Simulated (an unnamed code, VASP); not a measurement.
## One calculation of Os, two programs

File INCAR:

```
SYSTEM = Os
ALGO = Normal
EDIFF = 1E-6
ENCUT = 520
GGA = CA
ISIF = 2
ISMEAR = -1
LASPH = .True.
LCHARG = .False.
LREAL = .False.
LWAVE = .False.
NBANDS = 15
NELM = 100
PREC = Accurate
SIGMA = 0.2
```

File KPOINTS:

```
k-points
0
Gamma
  13 13 8
  0 0 0
```

File POSCAR:

```
Os
1.0
    2.7175247593      0.0000000000      0.0000000000
   -1.3587623796      2.3534454770      0.0000000000
    0.0000000000      0.0000000000      4.2844606214
Os
2
Direct
    0.3333333333      0.6666666667      0.2500000000
    0.6666666667      0.3333333333      0.7500000000
```

Input for the unnamed code:

```yaml
crystal:
  lattice:
    - [2.7175247593, 0.0, 0.0]
    - [-1.3587623796, 2.353445477, 0.0]
    - [0.0, 0.0, 4.2844606214]
  atoms:
    - { symbol: Os, position: [0.3333333333, 0.6666666667, 0.25] }
    - { symbol: Os, position: [0.6666666667, 0.3333333333, 0.75] }
hamiltonian:
  xc: lda
  pseudopotentials:
    kind: paw
    paw:
      Os: "pseudopotentials/Os.paw"
basis:
  ecutwfc: 420
  fft_grid_basis: typed
kpoints:
  mp_grid: { grid: [13, 13, 8], shift: [0, 0, 0] }
magnetization:
  spin_polarized: false
scf:
  occupations: { method: fermi_dirac, width: 0.2 }
  lower_state_search: "off"
output:
  stress: true
```

Alike in both runs: task single point; functional LDA; k mesh 13 × 13 × 8; occupations fermi-dirac, width 0.2 eV; no spin polarisation.

|  | VASP | unnamed code |
| --- | --- | --- |
| version | VASP 6.6.1 | unnamed code |
| potentials or method | VASP PAW LDA potentials, release 64 (Os), cutoff 520 eV | plane waves (420 eV) with PAW, scalar-relativistic |
| valence electrons in the cell | 16 | 32 |

The unnamed code gave:

| Item | Value |
| --- | --- |
| pressure (GPa) | 0.6 |
| traceless stress, the component that is largest in VASP (GPa) | 0.36 |

Problem. Which values does VASP return?

Solution. Pressure (GPa): 1.6; traceless stress, the component that is largest in VASP (GPa): 0.27.

LDA's correlation is that of Perdew and Zunger in VASP and of Perdew and Wang (1992) in the unnamed code. VASP's potentials hold 16 valence electrons a cell and the unnamed code's 32, so a difference there can come from the potentials and not from the codes.

Spin-orbit coupling is off throughout.

How long it took:

|  | unnamed code | VASP |
| --- | --- | --- |
| wall time | 1.2 s | not given |
| run on | 2 threads | 1 core |
| processor | Arm Neoverse V2 | Intel Xeon 6975P-C |
| launch command | `dft run input.yaml --threads 2 --pin off --max-ram 5120MiB --backend cpu --events-out ev --progress --plain --runs-dir out` | `mpirun -np 1 vasp_std > vasp.out` |

Each time is that of a single run on a shared host, so it is rough. A run may also have computed things that aren't shown. The unnamed code was a development build. These times show the scale of the cost.
